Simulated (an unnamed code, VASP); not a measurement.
**LaB6 in VASP and in the unnamed code**

INCAR

```
PREC     = Accurate       # precision mode
ENCUT    = 500            # plane-wave cutoff, eV
EDIFF    = 1E-6           # SCF threshold, eV
ISMEAR   = 0              # smearing method
SIGMA    = 0.1            # smearing width, eV
LREAL    = F              # projectors in reciprocal space
LASPH    = T              # aspherical terms in the spheres
NELM     = 200            # most SCF steps
ALGO     = Normal         # electronic algorithm
ISIF     = 2              # what is computed and relaxed
LWAVE    = F              # write WAVECAR
LCHARG   = F              # write CHGCAR
GGA      = PE             # functional
NBANDS   = 24             # bands
GGA_COMPAT= F            
LMAXMIX  = 6              # l up to which the mixer works
```

File KPOINTS:

```
regular mesh
0
Gamma
  7 7 7
```

POSCAR

```
LaB6
1.0
    4.0721394539      0.0000000000      0.0000000000
    0.0000000000      4.0721394539      0.0000000000
    0.0000000000      0.0000000000      4.0721394539
La B
1 6
Direct
    0.0000000000      0.0000000000      0.0000000000
    0.1975000000      0.5000000000      0.5000000000
    0.5000000000      0.1975000000      0.5000000000
    0.8025000000      0.5000000000      0.5000000000
    0.5000000000      0.8025000000      0.5000000000
    0.5000000000      0.5000000000      0.1975000000
    0.5000000000      0.5000000000      0.8025000000
```

Input for the unnamed code:

```yaml
crystal:
  lattice:
    - [4.072139453930589, 0.0, 0.0]
    - [0.0, 4.072139453930589, 0.0]
    - [0.0, 0.0, 4.072139453930589]
  atoms:
    - { symbol: La, position: [0.0, 0.0, 0.0] }
    - { symbol: B, position: [0.1975, 0.5, 0.5] }
    - { symbol: B, position: [0.5, 0.1975, 0.5] }
    - { symbol: B, position: [0.8025, 0.5, 0.5] }
    - { symbol: B, position: [0.5, 0.8025, 0.5] }
    - { symbol: B, position: [0.5, 0.5, 0.1975] }
    - { symbol: B, position: [0.5, 0.5, 0.8025] }
basis:
  ecutwfc: 550.0
kpoints:
  mp_grid:
    grid: [7, 7, 7]
hamiltonian:
  xc: pbe
  pseudopotentials:
    kind: paw
scf:
  occupations:
    method: gaussian
    width: 0.1
output:
  stress: true
```

Alike in both runs: task single point; functional PBE; k mesh 7 × 7 × 7; occupations gaussian, width 0.1 eV; no spin polarisation.

```csv
,VASP,unnamed code
version,VASP 6.6.1,unnamed code
potentials or method,"VASP PAW PBE potentials, release 64 (La, B), cutoff 500 eV","plane waves, PAW"
valence electrons in the cell,29,29
```

|  | VASP | unnamed code | unnamed code less VASP |
| --- | --- | --- | --- |
| pressure (GPa) | 11.5 | 11.5 | +0.04 |

With one functional, cell and mesh, what is left measures potentials, basis and numerics.

Spin-orbit coupling is off throughout.
